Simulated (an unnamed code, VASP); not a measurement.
## KI: VASP beside the unnamed code

```
CELL_PARAMETERS angstrom
4.11955 0.00000 0.00000
0.00000 4.11955 0.00000
0.00000 0.00000 4.63449
ATOMIC_POSITIONS crystal
K 0.00000 0.00000 0.00000
I 0.50000 0.50000 0.50000
```

Change from the starting cell: strain -0.040 along x and y, +0.080 along z, atoms carried along.

Alike in both runs: task single point; functional PBEsol; k mesh 6 × 6 × 6; occupations gaussian, width 0.05 eV; no spin polarisation.

|  | VASP | unnamed code |
| --- | --- | --- |
| version | VASP 6.6.1 | unnamed code |
| potentials or method | VASP PAW PBE potentials, release 64 (K_sv, I) | scalar-relativistic, plane waves, PAW |
| plane-wave cutoff (eV) | 520 | 420 |
| valence electrons in the cell | 16 | 26 |

```tsv
	VASP	unnamed code	unnamed code less VASP
gap on the k mesh at the Fermi level (eV)	2.74	2.74	+0.004
least direct gap on the mesh (eV)	3.08	3.08	+0.003
pressure (GPa)	-0.4	-0.4	-0.03
traceless stress, the component that is largest in VASP (GPa)	-2.23	-2.23	-0.005
```

VASP's potentials were made for PBE, not for PBEsol. VASP's potentials hold 16 valence electrons a cell and the unnamed code's 26, so a difference there can come from the potentials and not from the codes.

Spin-orbit coupling is off throughout.
